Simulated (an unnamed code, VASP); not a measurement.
## Hf8O15 in VASP and in the unnamed code

```
Hf O
1.0
     0.00000    5.06970    5.10173
     5.29432    0.00000    5.10173
     5.29432    5.06970    0.00000
Hf O
8 15
Direct
  0.24335 0.00699 0.02603
  0.73835 0.50379 0.53223
  0.27367 0.47033 0.99603
  0.77672 0.97263 0.48693
  0.21596 0.02501 0.51802
  0.72520 0.52754 0.00930
  0.25566 0.49168 0.47552
  0.75600 0.99565 0.97319
  0.03845 0.33313 0.03389
  0.53855 0.83057 0.53180
  0.41179 0.45740 0.66639
  0.91491 0.96308 0.15957
  0.10030 0.38188 0.35452
  0.61490 0.89198 0.84204
  0.34367 0.64874 0.11321
  0.13268 0.86180 0.40594
  0.63489 0.35761 0.90473
  0.39786 0.09593 0.13822
  0.90114 0.59044 0.64272
  0.21823 0.15942 0.70973
  0.71507 0.65610 0.21071
  0.07859 0.78858 0.83358
  0.58090 0.28486 0.33981
```

Alike in both runs: task single point; functional PBE; k mesh 1 × 1 × 1; occupations fermi-dirac, width 0.01 eV; no spin polarisation.

|  | VASP | unnamed code |
| --- | --- | --- |
| version | VASP 6.6.1 | unnamed code |
| potentials or method | VASP PAW PBE potentials, release 64 (Hf_pv, O) | plane-wave PAW DFT |
| plane-wave cutoff (eV) | 520 | 420 |
| valence electrons in the cell | 170 | 298 |

The unnamed code gave:

| Property | Result |
| --- | --- |
| rms of the force components (eV/Å) | 0.152 |

Problem. Which values does VASP return?

Solution. rms of the force components (eV/Å): 0.151.

Atom by atom the forces differ by 0.040 eV/Å (rms over components). VASP's potentials hold 170 valence electrons a cell and the unnamed code's 298, so a difference there can come from the potentials and not from the codes.

The k mesh is coarse, so the values compare programs but aren't converged. Spin-orbit coupling is off throughout.

Cost of the runs:

- unnamed code: 2.3 s of wall time on 1 NVIDIA H100 GPU, with 2 threads of an AMD EPYC 7R13 (Zen 3).

Each time is that of a single run on a shared host, so it is rough. A time includes anything else that the run computed. The unnamed code was a development build.
